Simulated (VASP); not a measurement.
# AlCo (WC type) (P-6m2) in VASP: single point with PBE

Aim: the single point of AlCo (WC type) with PBE.

Everything below comes from runs of VASP 6.6.1. Logs are shortened: lines on timing, memory, paths and dates and some standing lists are left out, and cuts for length are marked.

## Step 1: The cell of the first run

It takes space group P-6m2 (No. 187, hexagonal). Conventional cell: a = 2.443 Å, b = 2.443 Å, c = 3.516 Å, α = 90.00°, β = 90.00°, γ = 120.00°. Within 3.0 Å of Co (site symmetry -6m2) lie 6 Al at 2.25 Å and 6 Co at 2.44 Å. Within 3.0 Å of Al (site symmetry -6m2) lie 6 Co at 2.25 Å and 6 Al at 2.44 Å.

## Step 2: Single point, PBE

Contents of INCAR:

```
SYSTEM = AlCo
ALGO = Normal
EDIFF = 1E-6
ENCUT = 690
GGA = PE
GGA_COMPAT = .False.
ISIF = 2
ISMEAR = -1
LASPH = .True.
LCHARG = .False.
LREAL = .False.
LWAVE = .False.
NBANDS = 17
NELM = 120
PREC = Accurate
SIGMA = 0.08
```

Contents of KPOINTS:

```
k-points
0
Gamma
  16 16 14
  0 0 0
```

Contents of POSCAR:

```
AlCo
1.0
    2.4427678304      0.0000000000      0.0000000000
   -1.2213839152      2.1154989967      0.0000000000
    0.0000000000      0.0000000000      3.5164387046
Co Al
1 1
Direct
    0.0000000000      0.0000000000      0.0000000000
    0.3333333333      0.6666666667      0.5000000000
```

Potentials or basis: VASP PAW PBE potentials, release 64 (Co_sv, Al).

Launch:

```console
$ cat potpaw_PBE.64/Co_sv/POTCAR potpaw_PBE.64/Al/POTCAR > POTCAR
$ mpirun -np 1 vasp_std > vasp.out
```

OUTCAR:

```text
SYSTEM = AlCo
   EDIFF = 1E-6
   ENCUT = 690
   GGA = PE
   ISIF = 2
   ISMEAR = -1
   LASPH = .True.
   LREAL = .False.
   NELM = 120
   PREC = Accurate

 ion  position               nearest neighbor table
   1  0.000  0.000  0.000-   2 2.25   2 2.25   2 2.25   2 2.25   2 2.25   2 2.25
   2  0.333  0.667  0.500-   1 2.25   1 2.25   1 2.25   1 2.25   1 2.25   1 2.25

  LATTYP: Found a hexagonal cell.
 ALAT       =     2.4427678304
 C/A-ratio  =     1.4395304625

  Lattice vectors:

 A1 = (   2.4427678304,   0.0000000000,   0.0000000000)
 A2 = (  -1.2213839152,   2.1154989967,   0.0000000000)
 A3 = (   0.0000000000,   0.0000000000,   3.5164387046)

Analysis of symmetry for initial positions (statically):
=====================================================================
 Subroutine PRICEL returns:
 Original cell was already a primitive cell.

 Routine SETGRP: Setting up the symmetry group for a
 hexagonal supercell.

 Subroutine GETGRP returns: Found 12 space group operations
 (whereof 12 operations were pure point group operations)
 out of a pool of 24 trial point group operations.

The static configuration has the point symmetry D_3h.

Analysis of symmetry for dynamics (positions and initial velocities):
=====================================================================
 Subroutine PRICEL returns:
 Original cell was already a primitive cell.

 Routine SETGRP: Setting up the symmetry group for a
 hexagonal supercell.

 Subroutine GETGRP returns: Found 12 space group operations
 (whereof 12 operations were pure point group operations)
 out of a pool of 24 trial point group operations.

The dynamic configuration has the point symmetry D_3h.

 Subroutine INISYM returns: Found 12 space group operations
 (whereof 12 operations are pure point group operations),
 and found     1 'primitive' translations

----------------------------------------------------------------------------------------

                                     Primitive cell

  volume of cell :      18.1718

  direct lattice vectors                    reciprocal lattice vectors
     2.442767830  0.000000000  0.000000000     0.409371692  0.236350857  0.000000000
    -1.221383915  2.115498997  0.000000000     0.000000000  0.472701713  0.000000000
     0.000000000  0.000000000  3.516438705     0.000000000  0.000000000  0.284378624

  length of vectors
     2.442767830  2.442767830  3.516438705     0.472701713  0.472701713  0.284378624

[... 79 lines left out ...]
   NELM   =    120;   NELMIN=  2; NELMDL= -5     # of ELM steps
   EDIFF  = 0.1E-05   stopping-criterion for ELM
   LREAL  =      F    real-space projection
   EDIFFG = 0.1E-04   stopping-criterion for IOM
   NSW    =      0    number of steps for IOM
   IBRION =     -1    ionic relax: 0-MD 1-quasi-New 2-CG
   NFREE  =      0    steps in history (QN), initial steepest desc. (CG)
   ISIF   =      2    stress and relaxation
   ISYM   =      2    0-nonsym 1-usesym 2-fastsym
   POTIM  = 0.5000    time-step for ionic-motion
   TEBEG  =    0.0;   TEEND  =   0.0 temperature during run
   PSTRESS=    0.0 pullay stress
   NELECT =      20.0000    total number of electrons
   NUPDOWN=      -1.0000    fix difference up-down
   EMIN   =  10.00;   EMAX   =-10.00  energy-range for DOS
   EFERMI =   0.00;   METHOD = LEGACY
   ISMEAR =    -1;   SIGMA  =   0.08  broadening in eV -4-tet -1-fermi 0-gaus
   EFERMI_NEDOS =   21; number of points for ismear=-14 and -15
   IALGO  =     38    algorithm
   IMIX   =      4    mixing-type and parameters
     AMIX     =   0.40;   BMIX     =  1.00
     AMIX_MAG =   1.60;   BMIX_MAG =  1.00
  volume/ion in A,a.u.               =       9.09        61.31
  Fermi-wavevector in a.u.,A,eV,Ry     =   1.690255  3.194118 38.871311  2.856961
  Thomas-Fermi vector in A             =   2.772235
   LORBIT       =      0    0 simple, 1 ext, 2 COOP (PROOUT), +10 PAW based schemes
   GGA     = PE    functional components
   LHFCALC =     F    Hartree Fock is set to
   AEXX    =    0.0000 exact exchange contribution
   IVDW    =     0    specifies the selected vdW correction
   LEPSILON=     F    determine dielectric tensor
   LRPA    =     F    only Hartree local field effects (RPA)
 non-spin polarized calculation
  energy-cutoff  :      690.00
  volume of cell :       18.17
 maximum number of plane-waves:       760
 NGX is ok and might be reduce to    24
   NGX = 11   NGY = 11   NGZ = 15

 number of electron      19.9999994 magnetization

 Free energy of the ion-electron system (eV)
  ---------------------------------------------------
  ext. energy  EPLUGINS =         0.00000000
  ---------------------------------------------------
  free energy    TOTEN  =       -10.18605654 eV

  energy without entropy =      -10.15749471  energy(sigma->0) =      -10.17177563

 E-fermi :  15.1280     XC(G=0): -13.7862

 val. band max:       15.1184153506   @ k =   0.2500   0.1875   0.0000
 cond. band min:      15.1289055113   @ k =   0.3125   0.1250   0.0714
 fundamental gap:      0.0104901607
 Fermi energy:        15.1280321716

 k-point     1 :       0.0000    0.0000    0.0000
  band No.  band energies     occupation
      1     -79.9187      2.00000
      2     -43.1638      2.00000
      3     -43.1091      2.00000
      4     -43.1091      2.00000
      5       2.2053      2.00000
      6      10.2875      2.00000
[... 457 lines left out ...]
      4     -43.1233      2.00000
      5       6.6755      2.00000
      6      11.3474      2.00000
[... 9 lines left out ...]
     16      30.9480      0.00000
     17      32.3196      0.00000

 [... further k-points ...]

------------------------ aborting loop because EDIFF is reached ----------------------------------------

  FORCE on cell =-STRESS in cart. coord.  units (eV):
  Direction    XX          YY          ZZ          XY          YZ          ZX
  --------------------------------------------------------------------------------------
  -------------------------------------------------------------------------------------
  Total       10.0052440     10.0052440     10.0054871      0.0000000     -0.0000000      0.0000000
  in kB      882.1454507    882.1454507    882.1668892      0.0000000     -0.0000000      0.0000000
  external PRESSURE =     882.1525968 kB  Pullay stress =       0.0000000 kB

 VOLUME and BASIS-vectors are now :
 -----------------------------------------------------------------------------
  energy-cutoff  :      690.00
  volume of cell :       18.17
      direct lattice vectors                 reciprocal lattice vectors
     2.442767830  0.000000000  0.000000000     0.409371692  0.236350857  0.000000000
    -1.221383915  2.115498997  0.000000000     0.000000000  0.472701713  0.000000000
     0.000000000  0.000000000  3.516438705     0.000000000  0.000000000  0.284378624

 POSITION                                       TOTAL-FORCE (eV/Angst)
 -----------------------------------------------------------------------------------
      0.00000      0.00000      0.00000        -0.000000      0.000000      0.000000
     -0.00000      1.41033      1.75822         0.000000      0.000000      0.000000
 -----------------------------------------------------------------------------------
    total drift:                                0.000000     -0.000000      0.000000

  FREE ENERGIE OF THE ION-ELECTRON SYSTEM (eV)
  ---------------------------------------------------
  free  energy   TOTEN  =       -10.1860565391 eV

  energy  without entropy=      -10.1574947142  energy(sigma->0) =      -10.17177563
```

stdout:

```text
POSCAR found type information on POSCAR CoAl
 POSCAR found :  2 types and       2 ions
 scaLAPACK will be used
 LDA part: xc-table for (Slater+PW92), standard interpolation
 POSCAR, INCAR and KPOINTS ok, starting setup
 FFT: planning ... GRIDC
 FFT: planning ... GRID_SOFT
 FFT: planning ... GRID
 WAVECAR not read
 entering main loop
```

Run time: 34 s. Hardware: 1 thread of Intel Xeon 6975P-C (Granite Rapids), shared host; peak memory 0.23 GiB.

What came out:

```
Free energy            : -10.1861 eV
Pressure               : 88.2 GPa
Band gap on the k mesh : zero (bands 10 and 11 overlap by 2.07 eV)
```

Caveat: the cell stands under pressure; the run has no spin polarisation. Spin polarisation is off, so any magnetic state and its effect on volume and gap are missing.
